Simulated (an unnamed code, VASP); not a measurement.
**HfSi3Br4 in VASP and in the unnamed code**

The input INCAR:

```
SYSTEM = HfSi3Br4
ALGO = Normal
EDIFF = 1E-7
EDIFFG = -0.04
ENCUT = 600
GGA = PE
IBRION = 2
ISIF = 3
ISMEAR = 0
LASPH = .True.
LCHARG = .False.
LREAL = .False.
LWAVE = .False.
NELM = 60
NSW = 90
PREC = Accurate
SIGMA = 0.1
```

File KPOINTS:

```
k-points
0
Gamma
  4 4 4
  0 0 0
```

File POSCAR:

```
HfSi3Br4
1.0
    6.2785681300      0.0000000000      0.0000000000
    0.0000000000      6.2785681300      0.0000000000
    0.0000000000      0.0000000000      6.2785681300
Hf Si Br
1 3 4
Direct
    0.0000000000      0.0000000000      0.0000000000
    0.0000000000      0.5000000000      0.5000000000
    0.5000000000      0.0000000000      0.5000000000
    0.5000000000      0.5000000000      0.0000000000
    0.5000000000      0.0000000000      0.0000000000
    0.0000000000      0.5000000000      0.0000000000
    0.0000000000      0.0000000000      0.5000000000
    0.5000000000      0.5000000000      0.5000000000
```

Input for the unnamed code:

```yaml
crystal:
  lattice:
    - [6.27856813, 0.0, 0.0]
    - [0.0, 6.27856813, 0.0]
    - [0.0, 0.0, 6.27856813]
  atoms:
    - { symbol: Hf, position: [0.0, 0.0, 0.0] }
    - { symbol: Si, position: [0.0, 0.5, 0.5] }
    - { symbol: Si, position: [0.5, 0.0, 0.5] }
    - { symbol: Si, position: [0.5, 0.5, 0.0] }
    - { symbol: Br, position: [0.5, 0.0, 0.0] }
    - { symbol: Br, position: [0.0, 0.5, 0.0] }
    - { symbol: Br, position: [0.0, 0.0, 0.5] }
    - { symbol: Br, position: [0.5, 0.5, 0.5] }
basis:
  ecutwfc: 420
kpoints:
  mp_grid: { grid: [4, 4, 4] }
hamiltonian:
  xc: pbe
scf:
  occupations: { method: gaussian, width: 0.1 }
  lower_state_search: "off"
output:
  forces: true
  stress: true
  eigenvalues: true
relax:
  adjacent_minimum: "off"
  f_tol: 0.04
  max_steps: 70
  cell: { stress_tol: 0.4 }
```

Alike in both runs: task relaxation of cell and atoms; functional PBE; k mesh 4 × 4 × 4; occupations gaussian, width 0.1 eV; no spin polarisation.

```csv
,VASP,unnamed code
version,VASP 6.6.1,unnamed code
potentials or method,"VASP PAW PBE potentials, release 64 (Hf_pv, Si, Br), cutoff 600 eV","scalar-relativistic, plane waves, PAW"
valence electrons in the cell,50,66
```

VASP gave:

- gap on the k mesh at the Fermi level, each at its own relaxed structure (eV): none
- relaxed volume (Å³/atom): 24.17
- relaxed length of the cell vector where the two differ most in proportion (Å): 5.782

Q: What did the unnamed code give for the same quantities?

A: gap on the k mesh at the Fermi level, each at its own relaxed structure (eV): none; relaxed volume (Å³/atom): 24.56; relaxed length of the cell vector where the two differ most in proportion (Å): 5.813.

A gap of «none» marks a metal or a gap that the smearing closes. VASP's potentials hold 50 valence electrons a cell and the unnamed code's 66, so a difference there can come from the potentials and not from the codes.

Neither program's run includes spin-orbit coupling. Noted on VASP's run: the volume moved by over 15 %; too few bands were computed for a metal, which touches its energy and stress.

Time and hardware:

- unnamed code: 38 s of wall time on 1 thread of an Arm Neoverse V1, started by `dft run input.yaml --threads 1 --pin off --max-ram 2048MiB --backend cpu --events-out ev --progress --plain --runs-dir out`.

Each time is that of a single run on a shared host, so it is rough. The unnamed code's time covers its whole relaxation, of 5 steps. The unnamed code was a development build.
